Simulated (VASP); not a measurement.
Input of a VASP 6.6.1 run:

Contents of INCAR:

```
  ALGO = Normal
  EDIFF = 1E-6
  ENCUT = 500
  GGA = PE
  GGA_COMPAT = False
  ISIF = 2
  ISMEAR = 0
  LASPH = True
  LCHARG = False
  LREAL = False
  LWAVE = False
  NBANDS = 16
  NELM = 120
  PREC = Accurate
  SIGMA = 0.1
```

The input KPOINTS:

```
k-points
0
Gamma
  2 2 2
```

File POSCAR:

```
GaAs
1.0
    0.0000000000      2.8750910496      2.8750910496
    2.8750910496      0.0000000000      2.8750910496
    2.8750910496      2.8750910496      0.0000000000
Ga As
1 1
Direct
    0.0141651616     -0.0184347949     -0.0042439182
    0.2426388462      0.2676636751      0.2404288261
```

Potentials or basis: VASP PAW PBE potentials, release 64 (Ga_d, As).

Command:

```console
$ cat potpaw_PBE.64/Ga_d/POTCAR potpaw_PBE.64/As/POTCAR > POTCAR
$ mpirun -np 1 vasp_std > vasp.out
```

Problem. Estimate the pressure.

Solution. 11.2 GPa.

Problem. What does it give for the largest force?

Solution. 0.986 eV/Å.

Problem. Predict the band gap on the k mesh.

Solution. 0.08 eV, direct.

Forces in eV/Å, atoms in the order of the input:
```
Ga   0.571 -0.552  0.584
As  -0.571  0.552 -0.584
```

Caveat: the k points lie up to 0.95 Å⁻¹ apart. A k mesh can miss the band edges.

Cost: the PBE single point behind this (2 atoms in its input) needed 5.8 s of wall time on one MPI rank of Intel Xeon 6975P-C (Granite Rapids). The host was shared, so the time is rough.
